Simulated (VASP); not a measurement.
A run of VASP 6.6.1 is set up as follows.

File POSCAR:

```
CaF3
1.0
   -1.8994070000      1.8994070000      3.2226830000
    1.8994070000     -1.8994070000      3.2226830000
    1.8994070000      1.8994070000     -3.2226830000
Ca F
1 3
Direct
    0.0000000000      0.0000000000      0.0000000000
    0.7500000000      0.2500000000      0.5000000000
    0.2500000000      0.7500000000      0.5000000000
    0.5000000000      0.5000000000      0.0000000000
```

INCAR.step1

```
SYSTEM = CaF3
ALGO     = Normal         ! electronic algorithm
EDIFF    = 1E-4           ! SCF threshold, eV
ENCUT    = 520            ! plane-wave cutoff, eV
GGA      = PE             ! functional
ISMEAR   = 1              ! smearing method
LASPH    = .True.         ! aspherical terms in the spheres
LCHARG   = .False.        ! write CHGCAR
LREAL    = .False.        ! projectors in reciprocal space
LWAVE    = .True.         ! write WAVECAR
NBANDS   = 24             ! bands
NELM     = 60             ! most SCF steps
PREC     = Accurate       ! precision mode
SIGMA    = 0.1            ! smearing width, eV
```

The input INCAR.step2:

```
SYSTEM = CaF3
ALGO     = Normal         ! electronic algorithm
EDIFF    = 1E-6           ! SCF threshold, eV
ENCUT    = 520            ! plane-wave cutoff, eV
ISIF     = 2              ! what is computed and relaxed
ISMEAR   = 1              ! smearing method
ISTART   = 1            
LASPH    = .True.         ! aspherical terms in the spheres
LCHARG   = .False.        ! write CHGCAR
LMIXTAU  = .True.       
LREAL    = .False.        ! projectors in reciprocal space
LWAVE    = .False.        ! write WAVECAR
METAGGA  = R2SCAN         ! meta-GGA
NBANDS   = 24             ! bands
NELM     = 60             ! most SCF steps
PREC     = Accurate       ! precision mode
SIGMA    = 0.1            ! smearing width, eV
```

KPOINTS

```
k-points
0
Gamma
  9 9 9
  0 0 0
```

Potentials or basis: VASP PAW PBE potentials, release 64 (Ca_sv, F).

The run is started by

```sh
$ cat potpaw_PBE.64/Ca_sv/POTCAR potpaw_PBE.64/F/POTCAR > POTCAR
$ cp INCAR.step1 INCAR
$ mpirun -np 1 vasp_std > vasp.out
$ cp INCAR.step2 INCAR
$ mpirun -np 1 vasp_std > vasp.out
```

Estimate the band gap on the k mesh.

zero (an odd number of electrons rules out a gap without spin polarisation).

What does it give for the pressure?

-3.2 GPa.

Stress tensor (GPa, compression positive):
```
-2.94  0.00  0.00
 0.00 -2.94  0.00
 0.00  0.00 -3.75
```

Caveat: the cell stands under tension; the PAW data sets were made with another functional, which shifts forces and pressure a little; an odd number of electrons without spin polarisation forces a metal; a magnetic or distorted state may lie lower.

The r2SCAN single point behind this (4 atoms in its input) took 2 min on one MPI rank of Intel Xeon 6975P-C (Granite Rapids). The host was shared with other jobs, which can slow a run.
